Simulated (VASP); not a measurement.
# AgI (I-4m2) in VASP: a series of runs, part 2 of 2

VASP 6.6.1. Earlier steps stand in the parts before.

### Step 3. Single point, PBEsol

This run uses another cell than the first one, of 33.51 Å³/atom.

The input, INCAR:

```
  PREC = Accurate
  ENCUT = 500
  EDIFF = 1E-6
  ISMEAR = -1
  SIGMA = 0.02
  LREAL = F
  LASPH = T
  NELM = 120
  ALGO = Normal
  ISIF = 2
  LWAVE = F
  LCHARG = F
  GGA = PS
  NBANDS = 16
  GGA_COMPAT = F
```

The input, KPOINTS:

```
Automatic mesh
0
Gamma
  8 8 8
```

The input, POSCAR:

```
AgI
1.0
   -2.2789786827      2.2789786827      3.2263583837
    2.2789786827     -2.2789786827      3.2263583837
    2.2789786827      2.2789786827     -3.2263583837
Ag I
1 1
Direct
    0.2500000000      0.7500000000      0.5000000000
    0.0000000000      0.0000000000      0.0000000000
```

Potentials or basis: VASP PAW PBE potentials, release 64 (Ag, I).

Command:

```console
> cat potpaw_PBE.64/Ag/POTCAR potpaw_PBE.64/I/POTCAR > POTCAR
> mpirun -np 1 vasp_std > vasp.out
```

OUTCAR:

```text
PREC = Accurate
   ENCUT = 500
   EDIFF = 1E-6
   ISMEAR = -1
   LREAL = F
   LASPH = T
   NELM = 120
   ISIF = 2
   GGA = PS

 ion  position               nearest neighbor table
   1  0.250  0.750  0.500-   2 2.79   2 2.79   2 2.79   2 2.79
   2  0.000  0.000  0.000-   1 2.79   1 2.79   1 2.79   1 2.79

  LATTYP: Found a body centered tetragonal cell.
 ALAT       =     4.5579573654
 C/A-ratio  =     1.4157036256

  Lattice vectors:

 A1 = (  -2.2789786827,   2.2789786827,   3.2263583837)
 A2 = (   2.2789786827,  -2.2789786827,   3.2263583837)
 A3 = (   2.2789786827,   2.2789786827,  -3.2263583837)

Analysis of symmetry for initial positions (statically):
=====================================================================
 Subroutine PRICEL returns:
 Original cell was already a primitive cell.

 Routine SETGRP: Setting up the symmetry group for a
 body centered tetragonal supercell.

 Subroutine GETGRP returns: Found  8 space group operations
[... 156 lines left out ...]

 Free energy of the ion-electron system (eV)
  ---------------------------------------------------
  ext. energy  EPLUGINS =         0.00000000
  ---------------------------------------------------
  free energy    TOTEN  =        -5.45484178 eV

  energy without entropy =       -5.45484178  energy(sigma->0) =       -5.45484178

 E-fermi :   3.6634     XC(G=0):  -8.7371

 val. band max:        3.2499807286   @ k =   0.0000   0.0000   0.0000
 cond. band min:       4.4498029674   @ k =   0.0000   0.0000   0.0000
 fundamental gap:      1.1998222388
 Fermi energy:         3.6634250500

 k-point     1 :       0.0000    0.0000    0.0000
  band No.  band energies     occupation
      1      -9.7210      2.00000
      2      -1.1221      2.00000
      3      -1.1215      2.00000
      4      -1.1215      2.00000
      5       0.0675      2.00000
      6       0.0685      2.00000
[... 433 lines left out ...]
      3      -0.9501      2.00000
      4      -0.7687      2.00000
      5       0.0285      2.00000
      6       0.1132      2.00000
[... 8 lines left out ...]
     15      13.8368      0.00000
     16      14.5438      0.00000

 [... further k-points ...]
[... 5 lines left out ...]
  --------------------------------------------------------------------------------------
  -------------------------------------------------------------------------------------
  Total        0.0009702      0.0009702     -0.0022692      0.0000000      0.0000000      0.0000000
  in kB        0.0231907      0.0231907     -0.0542423      0.0000000      0.0000000      0.0000000
  external PRESSURE =      -0.0026203 kB  Pullay stress =       0.0000000 kB

 VOLUME and BASIS-vectors are now :
 -----------------------------------------------------------------------------
  energy-cutoff  :      500.00
  volume of cell :       67.03
      direct lattice vectors                 reciprocal lattice vectors
    -2.278978683  2.278978683  3.226358384     0.000000000  0.219396523  0.154973484
     2.278978683 -2.278978683  3.226358384     0.219396523  0.000000000  0.154973484
     2.278978683  2.278978683 -3.226358384     0.219396523  0.219396523  0.000000000

 POSITION                                       TOTAL-FORCE (eV/Angst)
 -----------------------------------------------------------------------------------
      2.27898      0.00000      1.61318        -0.000000      0.000000      0.000000
      0.00000      0.00000      0.00000         0.000000     -0.000000     -0.000000
 -----------------------------------------------------------------------------------
    total drift:                                0.000000     -0.000000     -0.000000

  FREE ENERGIE OF THE ION-ELECTRON SYSTEM (eV)
  ---------------------------------------------------
  free  energy   TOTEN  =        -5.4548417836 eV

  energy  without entropy=       -5.4548417836  energy(sigma->0) =       -5.45484178
```

stdout:

```text
POSCAR found type information on POSCAR AgI
 POSCAR found :  2 types and       2 ions
 scaLAPACK will be used
 -----------------------------------------------------------------------------
|                                                                             |
|                                                                             |
|     You enforced a specific xc type in the INCAR file but a different       |
|     I HOPE YOU KNOW WHAT YOU ARE DOING!                                     |
|                                                                             |
 -----------------------------------------------------------------------------

 LDA part: xc-table for (Slater+PW92), standard interpolation
 POSCAR, INCAR and KPOINTS ok, starting setup
 FFT: planning ... GRIDC
 FFT: planning ... GRID_SOFT
 FFT: planning ... GRID
 WAVECAR not read
 entering main loop
```

Run time: 81 s. Hardware: 1 thread of Oxide Virtual Turin-like, shared host; peak memory 0.2 GiB.

Results:

```yaml
Free_energy: -5.4548 eV
Pressure: 0.0 GPa
Band_gap_on_the_k_mesh: 1.20 eV
```

Levels at points of the mesh, in eV from the valence-band top:
| k point | band 7 | band 8 | band 9 | band 10 | band 11 | band 12 |
| --- | --- | --- | --- | --- | --- | --- |
| (0.00, 0.00, 0.00) | 0.00 | 0.00 | 0.00 | 1.20 | 5.63 | 5.63 |
| (0.50, 0.00, 0.00) | -3.03 | -0.76 | -0.76 | 2.64 | 6.12 | 6.13 |
| (0.50, 0.50, 0.00) | -2.71 | -1.88 | -1.87 | 3.42 | 3.75 | 8.44 |
| (0.50, 0.50, 0.50) | -2.71 | -1.87 | -1.87 | 3.43 | 3.76 | 8.43 |

Caveat: the PAW data sets were made with another functional, which shifts forces and pressure a little; spin-orbit coupling is left out, which moves the levels of the heavy elements.

### Step 4. Single point, LDA

This run uses another cell than the first one, of 35.56 Å³/atom.

The input, INCAR:

```
PREC = Accurate
ENCUT = 500
EDIFF = 1E-6
ISMEAR = 0
SIGMA = 0.01
LREAL = False
LASPH = True
NELM = 120
ALGO = Normal
ISIF = 2
LWAVE = False
LCHARG = True
LELF = True
LVHAR = True
NBANDS = 16
GGA_COMPAT = False
```

The input, KPOINTS:

```
regular mesh
0
Gamma
  8 8 8
```

The input, POSCAR:

```
AgI
1.0
   -2.3243249430      2.3243249430      3.2907521190
    2.3243249430     -2.3243249430      3.2907521190
    2.3243249430      2.3243249430     -3.2907521190
Ag I
1 1
Direct
    0.2500000000      0.7500000000      0.5000000000
    0.0000000000      0.0000000000      0.0000000000
```

Potentials or basis: VASP PAW LDA potentials, release 64 (Ag, I).

Command:

```console
> cat potpaw_LDA.64/Ag/POTCAR potpaw_LDA.64/I/POTCAR > POTCAR
> mpirun -np 1 vasp_std > vasp.out
```

It took 88 s on 1 thread of Oxide Virtual Turin-like, shared host; peak memory 0.18 GiB.

The run converged. Its results:

| Quantity | Value |
| --- | --- |
| Free energy | -6.0418 eV |
| Pressure | -3.3 GPa |
| Band gap on the k mesh | 1.09 eV |

Levels at points of the mesh, in eV from the valence-band top:
```tsv
k point	band 6	band 7	band 8	band 9	band 10	band 11	band 12	band 13
(0.00, 0.00, 0.00)	-2.96	0.00	0.00	0.00	1.09	5.69	5.69	5.69
(0.50, 0.00, 0.00)	-2.94	-2.83	-0.68	-0.68	2.58	6.16	6.16	6.89
(0.50, 0.50, 0.00)	-2.86	-2.52	-1.69	-1.69	3.51	3.72	8.13	9.33
(0.50, 0.50, 0.50)	-2.86	-2.52	-1.69	-1.69	3.51	3.72	8.12	9.34
```

Caveat: the cell stands under tension; spin-orbit coupling is left out, which moves the levels of the heavy elements.

### Step 5. Relaxation of cell and atoms, PBEsol

This run uses another cell than the first one, of 36.40 Å³/atom.

The input, INCAR:

```
SYSTEM = AgI
ALGO     = Normal         ! electronic algorithm
EDIFF    = 1E-7           ! SCF threshold, eV
EDIFFG   = -0.005         ! ionic threshold
ENCUT    = 500            ! plane-wave cutoff, eV
GGA      = PS             ! functional
GGA_COMPAT= .FALSE.      
IBRION   = 2              ! ionic algorithm
ISIF     = 3              ! what is computed and relaxed
ISMEAR   = -1             ! smearing method
LASPH    = .TRUE.         ! aspherical terms in the spheres
LCHARG   = .FALSE.        ! write CHGCAR
LREAL    = .FALSE.        ! projectors in reciprocal space
LWAVE    = .FALSE.        ! write WAVECAR
NELM     = 120            ! most SCF steps
NELMIN   = 4            
NSW      = 80             ! ionic steps
PREC     = Accurate       ! precision mode
SIGMA    = 0.02           ! smearing width, eV
```

The input, KPOINTS:

```
k-points
0
G
  8 8 8
  0 0 0
```

The input, POSCAR:

```
AgI
1.0
   -2.3424442863      2.3424442863      3.3169320059
    2.3424442863     -2.3424442863      3.3169320059
    2.3424442863      2.3424442863     -3.3169320059
Ag I
1 1
Direct
    0.2500000000      0.7500000000      0.5000000000
    0.0000000000      0.0000000000      0.0000000000
```

Potentials or basis: VASP PAW PBE potentials, release 64 (Ag, I).

Command:

```console
> cat potpaw_PBE.64/Ag/POTCAR potpaw_PBE.64/I/POTCAR > POTCAR
> mpirun -np 1 vasp_std > vasp.out
```

It took 3.8 min on 1 thread of Oxide Virtual Turin-like, shared host; peak memory 0.22 GiB.

Results (log left out):

```
Free energy                           : -5.4557 eV
Relaxed volume                        : 33.50 Å³/atom
Relaxed cell                          : a = 4.560 Å, b = 4.560 Å, c = 4.560 Å, α = 120.04°, β = 120.04°, γ = 89.94°
Space group after relaxing (to 0.1 Å) : F-43m (No. 216)
Energy gained by relaxing             : 22.6 meV/atom
Ionic steps                           : 3
Pressure after relaxing               : 0.0 GPa
Band gap on the k mesh                : 1.20 eV
```

The path:
| step | energy change (eV) | largest force (eV/Å) | pressure (GPa) | volume (Å³) |
| --- | --- | --- | --- | --- |
| 1 | 0.0000 | 0.0000 | -2.27 | 72.80 |
| 2 | -0.0447 | 0.0000 | -0.26 | 67.50 |
| 3 | -0.0451 | 0.0000 | 0.00 | 66.99 |

Final structure:
```
CELL_PARAMETERS angstrom
-2.27854 2.27854 3.22595
2.27854 -2.27854 3.22595
2.27854 2.27854 -3.22595
ATOMIC_POSITIONS crystal
Ag 0.25000 0.75000 0.50000
I 0.00000 0.00000 0.00000
```

Levels at points of the mesh, in eV from the valence-band top:
```
           k point  band 7  band 8  band 9  band 10  band 11  band 12
(0.00, 0.00, 0.00)    0.00    0.00    0.00     1.20     5.63     5.63
(0.50, 0.00, 0.00)   -3.03   -0.76   -0.76     2.64     6.12     6.13
(0.50, 0.50, 0.00)   -2.71   -1.88   -1.88     3.42     3.75     8.44
(0.50, 0.50, 0.50)   -2.71   -1.88   -1.88     3.42     3.76     8.43
```

Caveat: the PAW data sets were made with another functional, which shifts forces and pressure a little; spin-orbit coupling is left out, which moves the levels of the heavy elements.

### Step 6. Summary

```tsv
task	level	potentials or basis	cell	smearing	gap on the mesh (eV)	pressure (GPa)
single point	LDA	VASP PAW LDA potentials, release 64 (Ag, I)	a = 4.490 Å, angles 120.0, 120.0, 90.0°, 2 atoms	fermi-dirac 0.02 eV	1.09	0.0
single point	PBEsol	VASP PAW PBE potentials, release 64 (Ag, I)	a = 4.560 Å, angles 120.0, 120.0, 89.9°, 2 atoms	fermi-dirac 0.02 eV	1.20	0.0
single point	LDA	VASP PAW LDA potentials, release 64 (Ag, I)	a = 4.651 Å, angles 120.0, 120.0, 89.9°, 2 atoms	gaussian 0.01 eV	1.09	-3.3
relaxation of cell and atoms	PBEsol	VASP PAW PBE potentials, release 64 (Ag, I)	relaxed from a = 4.688 Å, angles 120.0, 120.0, 89.9°, 2 atoms	fermi-dirac 0.02 eV	1.20	0.0
```

Alike in all rows: no spin polarisation; k mesh 8 × 8 × 8; cutoff (eV) 500.

Caveats: spin-orbit coupling is left out, which moves the levels of the heavy elements; the PAW data sets were made with another functional, which shifts forces and pressure a little (at least some runs); the cell stands under tension (at least some runs).

Total energies depend on the potentials used, so only differences within one code and one set of settings carry meaning.
